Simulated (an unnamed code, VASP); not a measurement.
## MgO in VASP and in the unnamed code

```
CELL_PARAMETERS angstrom
3.48638 0.00000 0.00000
-1.74319 3.01929 0.00000
0.00000 0.00000 4.17804
ATOMIC_POSITIONS crystal
Mg 0.66667 0.33333 0.75000
Mg 0.33333 0.66667 0.25000
O 0.66667 0.33333 0.25000
O 0.33333 0.66667 0.75000
```

Alike in both runs: task relaxation of cell and atoms; functional LDA; k mesh 6 × 6 × 4; no spin polarisation.

|  | VASP | unnamed code |
| --- | --- | --- |
| version | VASP 6.6.1 | unnamed code |
| potentials or method | VASP PAW LDA potentials, release 64 (Mg_sv, O), cutoff 840 eV | plane waves, PAW |
| occupations | gaussian, width 0.01 eV | fixed |
| valence electrons in the cell | 32 | 32 |

VASP gave:

| Item | Value |
| --- | --- |
| relaxed volume (Å³/atom) | 10.72 |
| relaxed length of the cell vector where the two differ most in proportion (Å) | 3.457 |

What did the unnamed code give for the same quantities?

Relaxed volume (Å³/atom): 10.67; relaxed length of the cell vector where the two differ most in proportion (Å): 3.451.

LDA's correlation is that of Perdew and Zunger in VASP and of Perdew and Wang (1992) in the unnamed code.
